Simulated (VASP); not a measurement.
# NaMg15O16 (a cell with a defect) in VASP: notebook, part 2 of 2

VASP 6.6.1.

**3. Single point, PBE**

Contents of INCAR:

```
SYSTEM = NaMg15O16
PREC     = Accurate       ! precision mode
ENCUT    = 520            ! plane-wave cutoff, eV
EDIFF    = 1E-6           ! SCF threshold, eV
ISMEAR   = -1             ! smearing method
SIGMA    = 0.01           ! smearing width, eV
LREAL    = Auto         
LASPH    = .True.         ! aspherical terms in the spheres
NELM     = 120            ! most SCF steps
ALGO     = Normal         ! electronic algorithm
ISIF     = 2              ! what is computed and relaxed
LWAVE    = .False.        ! write WAVECAR
LCHARG   = .True.         ! write CHGCAR
GGA      = PE             ! functional
LELF     = .True.         ! ELF
LVHAR    = .True.       
NBANDS   = 88             ! bands
NELECT   = 132.0        
GGA_COMPAT= .False.
```

Contents of KPOINTS:

```
Automatic mesh
0
Gamma
  1 1 1
  0 0 0
```

Contents of POSCAR:

```
NaMg15O16
1.0
   -4.2543812303      4.2543812303      4.2543812303
    4.2543812303     -4.2543812303      4.2543812303
    4.2543812303      4.2543812303     -4.2543812303
Mg Na O
15 1 16
Direct
   -0.0001446104      0.0010467499      0.0010244619
   -0.0001551893      0.2498220071      0.7522360480
   -0.0001418598      0.4986232181      0.4985991862
   -0.0001625887      0.7473981574      0.2498062145
    0.2486418192     -0.0013816126      0.7498132755
    0.2486353421      0.2498321119      0.4985935735
    0.2486097756      0.7473803654      0.0010145514
    0.4974046555     -0.0038390825      0.4985863236
    0.4974180716      0.2498290490      0.2498143599
    0.4974098096      0.4986129472      0.0010365529
    0.4974233503      0.7473959044      0.7473878759
    0.7486229787     -0.0013813380      0.2498084064
    0.7510691592      0.2498325597      0.0010251605
    0.7486186321      0.4985952554      0.7498037200
    0.7461949204      0.7473871427      0.4985989986
    0.2486234460      0.4986062450      0.2498097365
   -0.0013725405     -0.0013934982      0.4998066461
   -0.0131073845      0.2368667578      0.2498118088
   -0.0131100241      0.4986110236     -0.0119287738
   -0.0013696599      0.7486124921      0.7498058896
    0.2486352715     -0.0013903616      0.2498113041
    0.2486273311      0.2368729728     -0.0119259223
    0.2486303078      0.4986102435      0.7498119582
    0.2486261778      0.7603475257      0.5115499054
    0.4986320184     -0.0013938647     -0.0001876124
    0.4986277546      0.2486058914      0.7498079418
    0.5103658434      0.4986100362      0.5115497207
    0.5103673670      0.7603456893      0.2498089334
    0.7486278831     -0.0013891593      0.7498073730
    0.7486297885      0.2486062988      0.4998052072
    0.7486299464      0.4986073281      0.2498063599
    0.7486328632      0.7486124756     -0.0001870067
```

Potentials or basis: VASP PAW PBE potentials, release 64 (Mg, Na_pv, O).

On the command line:

```console
cat potpaw_PBE.64/Mg/POTCAR potpaw_PBE.64/Na_pv/POTCAR potpaw_PBE.64/O/POTCAR > POTCAR
mpirun -np 1 vasp_gam > vasp.out
```

OUTCAR:

```text
SYSTEM = NaMg15O16
   PREC = Accurate
   ENCUT = 520
   EDIFF = 1E-6
   ISMEAR = -1
   LREAL = Auto
   LASPH = .True.
   NELM = 120
   ISIF = 2
   GGA = PE
   NELECT = 132.0

 ion  position               nearest neighbor table
   1  1.000  0.001  0.001-  22 2.12  18 2.12  21 2.13  29 2.13  20 2.14  32 2.14  16 2.99   9 2.99
                             2 2.99   6 2.99  13 2.99   5 3.01  12 3.01   7 3.02  15 3.02   4 3.02
   2  1.000  0.250  0.752-  22 2.12  19 2.12  23 2.13  29 2.13  17 2.14  30 2.14   7 2.99   1 2.99
                            13 2.99  10 2.99  16 2.99  14 3.01   5 3.01  12 3.02   6 3.02  15 3.02
   3  1.000  0.499  0.499-  24 2.12  18 2.12  23 2.13  31 2.13  20 2.14  30 2.14  16 2.99  11 2.99
[... 360 lines left out ...]
  external PRESSURE =     -26.4925547 kB  Pullay stress =       0.0000000 kB

 VOLUME and BASIS-vectors are now :
 -----------------------------------------------------------------------------
  energy-cutoff  :      520.00
  volume of cell :      308.01
      direct lattice vectors                 reciprocal lattice vectors
    -4.254381230  4.254381230  4.254381230     0.000000000  0.117525904  0.117525904
     4.254381230 -4.254381230  4.254381230     0.117525904  0.000000000  0.117525904
     4.254381230  4.254381230 -4.254381230     0.117525904  0.117525904  0.000000000

 POSITION                                       TOTAL-FORCE (eV/Angst)
 -----------------------------------------------------------------------------------
     -4.24495      4.25367      4.25386        -0.012744      0.000344     -0.012700
      0.00942      6.39118      2.11626        -0.010924     -0.010951     -0.001258
     -0.01121      4.25368      4.25388         0.011641      0.000026     -0.012839
     -0.01120      2.13674      6.37064         0.011149     -0.010869     -0.001203
      6.38068     -0.00069      2.11633         0.000467      0.000038     -0.000884
      2.12630      2.11612     -0.00054         0.000201      0.011899     -0.012801
[... 24 lines left out ...]
     -0.00092      2.12646      4.24345         0.000313     -0.000084      0.002196
      4.25350      4.25367      2.11627        -0.000140     -0.000311      0.002231
 -----------------------------------------------------------------------------------
    total drift:                               -0.001594     -0.002874      0.055375

  FREE ENERGIE OF THE ION-ELECTRON SYSTEM (eV)
  ---------------------------------------------------
  free  energy   TOTEN  =      -188.3486739131 eV

  energy  without entropy=     -188.3104830635  energy(sigma->0) =     -188.32957849
```

stdout:

```text
POSCAR found type information on POSCAR MgNaO
 POSCAR found :  3 types and      32 ions
 scaLAPACK will be used
 LDA part: xc-table for (Slater+PW92), standard interpolation
 POSCAR, INCAR and KPOINTS ok, starting setup
 FFT: planning ... GRIDC
 FFT: planning ... GRID_SOFT
 FFT: planning ... GRID
 WAVECAR not read
 entering main loop
 the old and the new charge density differ
 old charge density:   133.00000 new  132.00000
    0.266E+01
```

It took 1.9 min on 1 thread of Intel Xeon (Emerald Rapids), shared host; peak memory 0.4 GiB.

Results:

```
Free energy   : -188.3487 eV
Largest force : 0.064 eV/Å
```

Forces in eV/Å, atoms in the order of the input:
```
Mg  -0.013  0.000 -0.013
Mg  -0.011 -0.011 -0.001
Mg   0.012  0.000 -0.013
Mg   0.011 -0.011 -0.001
Mg   0.000  0.000 -0.001
Mg   0.000  0.012 -0.013
Mg   0.000 -0.011  0.010
Mg   0.012  0.000  0.011
Mg  -0.011  0.011 -0.001
Mg  -0.012  0.000  0.010
Mg   0.011  0.011 -0.001
Mg   0.000  0.001 -0.001
Mg   0.000 -0.013 -0.013
Mg   0.001  0.000  0.000
Mg   0.000  0.012  0.010
Na   0.000  0.000 -0.001
O    0.000  0.000  0.002
O   -0.001 -0.001 -0.063
O   -0.001 -0.064 -0.001
O    0.000  0.000  0.002
O    0.000  0.000  0.002
O   -0.064  0.000 -0.001
O    0.000  0.000  0.002
O    0.063  0.000 -0.001
O    0.000 -0.001  0.003
O    0.000  0.000  0.002
O    0.000  0.064 -0.001
O    0.000  0.000  0.062
O    0.000  0.000  0.002
O    0.001  0.000  0.002
O    0.000  0.000  0.002
O    0.000  0.000  0.002
```

Caveat: the k points lie up to 1.04 Å⁻¹ apart, too coarse for converged energies, forces and pressures; the cell carries a net charge on a neutralising background, which shifts energy and pressure; the cell is charged against a uniform background, so pressure and absolute levels hang on convention.

**4. Single point, PBE**

Contents of INCAR:

```
PREC = Accurate ; ENCUT = 520
EDIFF = 1E-6 ; ISMEAR = -1
SIGMA = 0.01 ; LREAL = Auto
LASPH = True ; NELM = 120
ALGO = Normal ; ISIF = 2
LWAVE = False ; LCHARG = False
GGA = PE ; NBANDS = 88
NELECT = 132.0 ; GGA_COMPAT = False
```

Contents of KPOINTS:

```
Automatic mesh
0
Gamma
  1 1 1
  0.25 0.25 0.25
```

POSCAR: that of step 3 with these lines changed.

```diff
@@ -2,5 +2,5 @@
 1.0
-   -4.2543812303      4.2543812303      4.2543812303
-    4.2543812303     -4.2543812303      4.2543812303
-    4.2543812303      4.2543812303     -4.2543812303
+   -4.2543812300      4.2543812300      4.2543812300
+    4.2543812300     -4.2543812300      4.2543812300
+    4.2543812300      4.2543812300     -4.2543812300
 Mg Na O
```

On the command line:

```console
cat potpaw_PBE.64/Mg/POTCAR potpaw_PBE.64/Na_pv/POTCAR potpaw_PBE.64/O/POTCAR > POTCAR
mpirun -np 1 vasp_std > vasp.out
```

It took 2.8 min on 1 thread of Intel Xeon 8481C, shared host; peak memory 0.41 GiB.

It converged, with:

* Free energy: -188.2209 eV
* Largest force: 0.018 eV/Å

Forces in eV/Å, atoms in the order of the input:
```
Mg  -0.001  0.000  0.000
Mg   0.002  0.001 -0.001
Mg   0.000  0.000 -0.001
Mg  -0.002  0.001 -0.001
Mg   0.001  0.002  0.000
Mg   0.000  0.001  0.001
Mg   0.000  0.000 -0.001
Mg   0.001  0.000 -0.001
Mg   0.000 -0.001 -0.001
Mg  -0.001  0.000 -0.003
Mg  -0.001 -0.001 -0.001
Mg   0.000 -0.001 -0.001
Mg   0.000 -0.002 -0.001
Mg   0.000 -0.001 -0.001
Mg   0.000  0.001 -0.004
Na   0.000  0.001 -0.001
O    0.000  0.000  0.002
O   -0.001  0.000 -0.017
O   -0.001 -0.017 -0.001
O    0.000  0.000  0.002
O    0.000  0.000  0.002
O   -0.018 -0.001 -0.001
O    0.000  0.000  0.002
O    0.017  0.000 -0.001
O    0.000 -0.001  0.003
O    0.000  0.000  0.002
O    0.000  0.018 -0.001
O    0.000  0.000  0.015
O    0.000  0.000  0.002
O    0.001  0.000  0.002
O    0.000  0.000  0.002
O    0.000  0.000  0.002
```

Levels at points of the mesh, in eV from the Fermi level:
```tsv
k point	band 63	band 64	band 65	band 66	band 67	band 68	band 69	band 70	band 71	band 72
(0.25, 0.25, 0.25)	-0.02	-0.02	-0.02	-0.01	-0.01	7.32	7.32	7.32	7.36	9.91
```

Caveat: the k points lie up to 1.04 Å⁻¹ apart, too coarse for converged energies, forces and pressures; the cell carries a net charge on a neutralising background, which shifts energy and pressure; the cell is charged against a uniform background, so pressure and absolute levels hang on convention.
